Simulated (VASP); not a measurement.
Crystal: ZrC.

```
Zr C
1.0
     0.00000    2.54334    2.54334
     2.54334    0.00000    2.54334
     2.54334    2.54334    0.00000
Zr C
1 1
Direct
  0.00000 0.00000 0.00000
  0.50000 0.50000 0.50000
```

The cell was generated, and may not be a known phase.

```yaml
Program: VASP 6.6.1
Task: relaxation of cell and atoms
Functional: PBE
Potentials_or_basis: VASP PAW PBE potentials, release 64 (Zr_sv, C)
Cutoff: 600 eV
k_mesh: 7 × 7 × 7
Occupations: gaussian, width 0.2 eV
Spin: no spin polarisation
```

At the start: pressure -31.8 GPa; volume 16.45 Å³/atom.

Task: Where does the relaxation end?

Result: Over 5 steps the energy falls by 410.7 meV/atom and the volume is 13.06 Å³/atom (-20.6 %); space group Fm-3m (No. 225, to 0.1 Å) before and after.

The path:
| step | energy change (eV) | largest force (eV/Å) | pressure (GPa) | volume (Å³) |
| --- | --- | --- | --- | --- |
| 1 | 0.0000 | 0.0000 | -31.83 | 32.90 |
| 2 | 0.9457 | 0.0000 | 110.72 | 19.66 |
| 3 | -0.8164 | 0.0000 | -3.57 | 26.56 |
| 4 | -0.8209 | 0.0000 | -1.02 | 26.25 |
| 5 | -0.8213 | 0.0000 | 0.01 | 26.12 |

Final structure:
```xyz
2
Lattice="0.0000 2.3551 2.3551 2.3551 0.0000 2.3551 2.3551 2.3551 0.0000" Properties=species:S:1:pos:R:3 pbc="T T T"
Zr    0.0000    0.0000    0.0000
C     2.3550    2.3550    2.3550
```

Caveat: the volume moved by over 15 % at a fixed basis, so the end points are rough.

The PBE cell relaxation behind this (2 atoms in its input) took 54 s on one MPI rank of Intel Xeon 8481C. Command: `mpirun -np 1 vasp_std > vasp.out`. The host was shared, so the time is rough.
